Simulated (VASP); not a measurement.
# GaAs (F-43m) in VASP: notebook, part 2 of 2

VASP 6.6.1. Earlier steps stand in the parts before.

### Step 3. Single point, PBE

This run uses another cell than the first one, of 23.69 Å³/atom.

File INCAR:

```
ALGO = Normal ; EDIFF = 1E-6
ENCUT = 500 ; GGA = PE
GGA_COMPAT = F ; ISIF = 2
ISMEAR = -1 ; LASPH = T
LCHARG = T ; LELF = T
LREAL = F ; LVHAR = T
LWAVE = F ; NBANDS = 16
NELM = 120 ; PREC = Accurate
SIGMA = 0.02
```

File KPOINTS:

```
k-points
0
Gamma
  7 7 7
```

File POSCAR:

```
GaAs
1.0
    0.0000000000      2.8720696726      2.8720696726
    2.8720696726      0.0000000000      2.8720696726
    2.8720696726      2.8720696726      0.0000000000
Ga As
1 1
Direct
    0.0000000000      0.0000000000      0.0000000000
    0.2500000000      0.2500000000      0.2500000000
```

Potentials or basis: VASP PAW PBE potentials, release 64 (Ga_d, As).

Launch:

```bash
$ cat potpaw_PBE.64/Ga_d/POTCAR potpaw_PBE.64/As/POTCAR > POTCAR
$ mpirun -np 1 vasp_std > vasp.out
```

OUTCAR:

```text
EDIFF = 1E-6
   ENCUT = 500
   GGA = PE
   ISIF = 2
   ISMEAR = -1
   LASPH = T
   LREAL = F
   NELM = 120
   PREC = Accurate

 ion  position               nearest neighbor table
   1  0.000  0.000  0.000-   2 2.49   2 2.49   2 2.49   2 2.49
   2  0.250  0.250  0.250-   1 2.49   1 2.49   1 2.49   1 2.49

  LATTYP: Found a face centered cubic cell.
 ALAT       =     5.7441393452

  Lattice vectors:

 A1 = (   0.0000000000,   2.8720696726,   2.8720696726)
 A2 = (   2.8720696726,   0.0000000000,   2.8720696726)
 A3 = (   2.8720696726,   2.8720696726,   0.0000000000)

Analysis of symmetry for initial positions (statically):
=====================================================================
 Subroutine PRICEL returns:
 Original cell was already a primitive cell.

 Routine SETGRP: Setting up the symmetry group for a
 face centered cubic supercell.

 Subroutine GETGRP returns: Found 24 space group operations
 (whereof 24 operations were pure point group operations)
 out of a pool of 48 trial point group operations.

The static configuration has the point symmetry T_d .

Analysis of symmetry for dynamics (positions and initial velocities):
=====================================================================
 Subroutine PRICEL returns:
 Original cell was already a primitive cell.

 Routine SETGRP: Setting up the symmetry group for a
 face centered cubic supercell.

 Subroutine GETGRP returns: Found 24 space group operations
 (whereof 24 operations were pure point group operations)
 out of a pool of 48 trial point group operations.

The dynamic configuration has the point symmetry T_d .

 Subroutine INISYM returns: Found 24 space group operations
 (whereof 24 operations are pure point group operations),
 and found     1 'primitive' translations

----------------------------------------------------------------------------------------

                                     Primitive cell

  volume of cell :      47.3822

  direct lattice vectors                    reciprocal lattice vectors
     0.000000000  2.872069673  2.872069673    -0.174090484  0.174090484  0.174090484
     2.872069673  0.000000000  2.872069673     0.174090484 -0.174090484  0.174090484
     2.872069673  2.872069673  0.000000000     0.174090484  0.174090484 -0.174090484

  length of vectors
     4.061719883  4.061719883  4.061719883     0.301533564  0.301533564  0.301533564

  position of ions in fractional coordinates (direct lattice)
     0.000000000  0.000000000  0.000000000
     0.250000000  0.250000000  0.250000000

  ion indices of the primitive-cell ions
   primitive index   ion index
                 1           1
                 2           2

----------------------------------------------------------------------------------------

 KPOINTS: k-points

Automatic generation of k-mesh.
 Grid dimensions read from file:
 generate k-points for:    7    7    7

 Generating k-lattice:

  Cartesian coordinates                     Fractional coordinates (reciprocal lattice)
    -0.024870069  0.024870069  0.024870069     0.142857143  0.000000000  0.000000000
     0.024870069 -0.024870069  0.024870069     0.000000000  0.142857143  0.000000000
     0.024870069  0.024870069 -0.024870069     0.000000000  0.000000000  0.142857143

  Length of vectors
     0.043076223  0.043076223  0.043076223

  Shift w.r.t. Gamma in fractional coordinates (k-lattice)
     0.000000000  0.000000000  0.000000000

 Subroutine IBZKPT returns following result:
 ===========================================

 Found     20 irreducible k-points:

 Following reciprocal coordinates:
            Coordinates               Weight
  0.000000  0.000000  0.000000      1.000000
  0.142857  0.000000  0.000000      8.000000
  0.285714  0.000000  0.000000      8.000000
  0.428571  0.000000  0.000000      8.000000
  0.142857  0.142857  0.000000      6.000000
  0.285714  0.142857  0.000000     24.000000
[... 12 lines left out ...]
 -0.428571  0.428571  0.142857     24.000000
 -0.285714  0.428571  0.142857     24.000000
   k-points           NKPTS =     20   k-points in BZ     NKDIM =     20   number of bands    NBANDS=     16
   number of dos      NEDOS =    301   number of ions     NIONS =      2
   total plane-waves  NPLWV =  27000
   dimension x,y,z NGX =    30 NGY =   30 NGZ =   30
   dimension x,y,z NGXF=    60 NGYF=   60 NGZF=   60
   ions per type =               1   1
   NGX,Y,Z   is equivalent  to a cutoff of  12.28, 12.28, 12.28 a.u.
   NGXF,Y,Z  is equivalent  to a cutoff of  24.56, 24.56, 24.56 a.u.
 SYSTEM =  unknown system
   PREC   = accura    normal or accurate (medium, high low for compatibility)
   ISTART =      0    job   : 0-new  1-cont  2-samecut
   ICHARG =      2    charge: 1-file 2-atom 10-const
   ISPIN  =      1    spin polarized calculation?
   LNONCOLLINEAR =      F non collinear calculations
   LSORBIT =      F    spin-orbit coupling
   LASPH  =      T    aspherical Exc in radial PAW
   ENCUT  =  500.0 eV  36.75 Ry    6.06 a.u.   7.41  7.41  7.41*2*pi/ulx,y,z
   NELM   =    120;   NELMIN=  2; NELMDL= -5     # of ELM steps
   EDIFF  = 0.1E-05   stopping-criterion for ELM
   LREAL  =      F    real-space projection
   EDIFFG = 0.1E-04   stopping-criterion for IOM
   NSW    =      0    number of steps for IOM
   IBRION =     -1    ionic relax: 0-MD 1-quasi-New 2-CG
   NFREE  =      0    steps in history (QN), initial steepest desc. (CG)
   ISIF   =      2    stress and relaxation
   ISYM   =      2    0-nonsym 1-usesym 2-fastsym
   POTIM  = 0.5000    time-step for ionic-motion
   TEBEG  =    0.0;   TEEND  =   0.0 temperature during run
   PSTRESS=    0.0 pullay stress
   NELECT =      18.0000    total number of electrons
   NUPDOWN=      -1.0000    fix difference up-down
   EMIN   =  10.00;   EMAX   =-10.00  energy-range for DOS
   EFERMI =   0.00;   METHOD = LEGACY
   ISMEAR =    -1;   SIGMA  =   0.02  broadening in eV -4-tet -1-fermi 0-gaus
   EFERMI_NEDOS =   21; number of points for ismear=-14 and -15
   IALGO  =     38    algorithm
   IMIX   =      4    mixing-type and parameters
     AMIX     =   0.40;   BMIX     =  1.00
     AMIX_MAG =   1.60;   BMIX_MAG =  1.00
  volume/ion in A,a.u.               =      23.69       159.88
  Fermi-wavevector in a.u.,A,eV,Ry     =   1.185661  2.240575 19.126976  1.405793
  Thomas-Fermi vector in A             =   2.321850
   LORBIT       =      0    0 simple, 1 ext, 2 COOP (PROOUT), +10 PAW based schemes
   GGA     = PE    functional components
   LHFCALC =     F    Hartree Fock is set to
   AEXX    =    0.0000 exact exchange contribution
   IVDW    =     0    specifies the selected vdW correction
   LEPSILON=     F    determine dielectric tensor
   LRPA    =     F    only Hartree local field effects (RPA)
 non-spin polarized calculation
  energy-cutoff  :      500.00
  volume of cell :       47.38
 maximum number of plane-waves:      1243
 NGX is ok and might be reduce to    30

 number of electron      17.9999987 magnetization

 Free energy of the ion-electron system (eV)
  ---------------------------------------------------
  ext. energy  EPLUGINS =         0.00000000
  ---------------------------------------------------
  free energy    TOTEN  =        -8.26511350 eV

  energy without entropy =       -8.26508140  energy(sigma->0) =       -8.26509745

 E-fermi :   3.5940     XC(G=0):  -9.3735

 val. band max:        3.4996820514   @ k =   0.0000   0.0000   0.0000
 cond. band min:       3.6659430926   @ k =   0.0000   0.0000   0.0000
 fundamental gap:      0.1662610412
 Fermi energy:         3.5939795047

 k-point     1 :       0.0000    0.0000    0.0000
  band No.  band energies     occupation
      1     -11.2346      2.00000
      2     -11.2346      2.00000
      3     -11.2346      2.00000
      4     -11.1666      2.00000
      5     -11.1666      2.00000
      6      -8.8945      2.00000
[... 8 lines left out ...]
     15      13.5022      0.00000
     16      13.5022      0.00000
[... 343 lines left out ...]
 k-point    20 :      -0.2857    0.4286    0.1429
  band No.  band energies     occupation
      1     -11.3155      2.00000
      2     -11.2087      2.00000
      3     -11.1982      2.00000
      4     -11.1754      2.00000
      5     -11.1628      2.00000
      6      -6.6182      2.00000
[... 8 lines left out ...]
     15      14.6747      0.00000
     16      16.8026      0.00000

------------------------ aborting loop because EDIFF is reached ----------------------------------------

  FORCE on cell =-STRESS in cart. coord.  units (eV):
  Direction    XX          YY          ZZ          XY          YZ          ZX
  --------------------------------------------------------------------------------------
  -------------------------------------------------------------------------------------
  Total        0.0429391      0.0429391      0.0429391     -0.0000000      0.0000000     -0.0000000
  in kB        1.4519401      1.4519401      1.4519401     -0.0000000      0.0000000     -0.0000000
  external PRESSURE =       1.4519401 kB  Pullay stress =       0.0000000 kB

 VOLUME and BASIS-vectors are now :
 -----------------------------------------------------------------------------
  energy-cutoff  :      500.00
  volume of cell :       47.38
      direct lattice vectors                 reciprocal lattice vectors
     0.000000000  2.872069673  2.872069673    -0.174090484  0.174090484  0.174090484
     2.872069673  0.000000000  2.872069673     0.174090484 -0.174090484  0.174090484
     2.872069673  2.872069673  0.000000000     0.174090484  0.174090484 -0.174090484

 POSITION                                       TOTAL-FORCE (eV/Angst)
 -----------------------------------------------------------------------------------
      0.00000      0.00000      0.00000         0.000000     -0.000000     -0.000000
      1.43603      1.43603      1.43603        -0.000000      0.000000      0.000000
 -----------------------------------------------------------------------------------
    total drift:                                0.000000      0.000000      0.000000

  FREE ENERGIE OF THE ION-ELECTRON SYSTEM (eV)
  ---------------------------------------------------
  free  energy   TOTEN  =        -8.2651134987 eV

  energy  without entropy=       -8.2650813978  energy(sigma->0) =       -8.26509745
```

Run time: 12 s. Hardware: 1 thread of Intel Xeon 8481C, shared host; peak memory 0.17 GiB.

What came out:

```yaml
Free_energy: -8.2651 eV
Pressure: 0.1 GPa
Band_gap_on_the_k_mesh: 0.17 eV
```

Caveat: semilocal functionals underestimate gaps, and a narrow one can read as zero.

### Step 4. Single point, PBE

This run uses another cell than the first one, of 23.93 Å³/atom.

File INCAR:

```
ALGO = Normal
EDIFF = 1E-6
ENCUT = 500
GGA = PE
GGA_COMPAT = False
ISIF = 2
ISMEAR = -1
LASPH = True
LCHARG = True
LELF = True
LREAL = False
LVHAR = True
LWAVE = False
NBANDS = 16
NELM = 120
PREC = Accurate
SIGMA = 0.02
```

KPOINTS is that of step 3.

File POSCAR:

```
GaAs
1.0
    0.0000000000      2.8816115024      2.8816115024
    2.8816115024      0.0000000000      2.8816115024
    2.8816115024      2.8816115024      0.0000000000
Ga As
1 1
Direct
    0.0000000000      0.0000000000      0.0000000000
    0.2500000000      0.2500000000      0.2500000000
```

Launch:

```bash
$ cat potpaw_PBE.64/Ga_d/POTCAR potpaw_PBE.64/As/POTCAR > POTCAR
$ mpirun -np 1 vasp_std > vasp.out
```

It took 26 s on 1 thread of Intel Xeon 8481C, shared host; peak memory 0.17 GiB.

Results (log left out):

```yaml
Free_energy: -8.2648 eV
Pressure: -0.4 GPa
Band_gap_on_the_k_mesh: 0.09 eV
```

Levels at points of the mesh, in eV from the valence-band top:
```csv
k point,band 7,band 8,band 9,band 10,band 11,band 12
"(0.00, 0.00, 0.00)",0.00,0.00,0.00,0.09,3.71,3.71
```

Caveat: semilocal functionals underestimate gaps, and a narrow one can read as zero.

### Step 5. The runs side by side

| cell | gap on the mesh (eV) | pressure (GPa) |
| --- | --- | --- |
| a = 4.048 Å, angles 60.0°, 2 atoms | 0.24 | 0.8 |
| a = 4.062 Å, angles 60.0°, 2 atoms | 0.17 | 0.1 |
| a = 4.075 Å, angles 60.0°, 2 atoms | 0.09 | -0.4 |

Alike in all rows: task single point; level PBE; potentials or basis VASP PAW PBE potentials, release 64 (Ga_d, As); no spin polarisation; k mesh 7 × 7 × 7; cutoff (eV) 500; smearing fermi-dirac 0.02 eV.

Caveats: semilocal functionals underestimate gaps, and a narrow one can read as zero.

Total energies depend on the potentials used, so only differences within one code and one set of settings carry meaning.
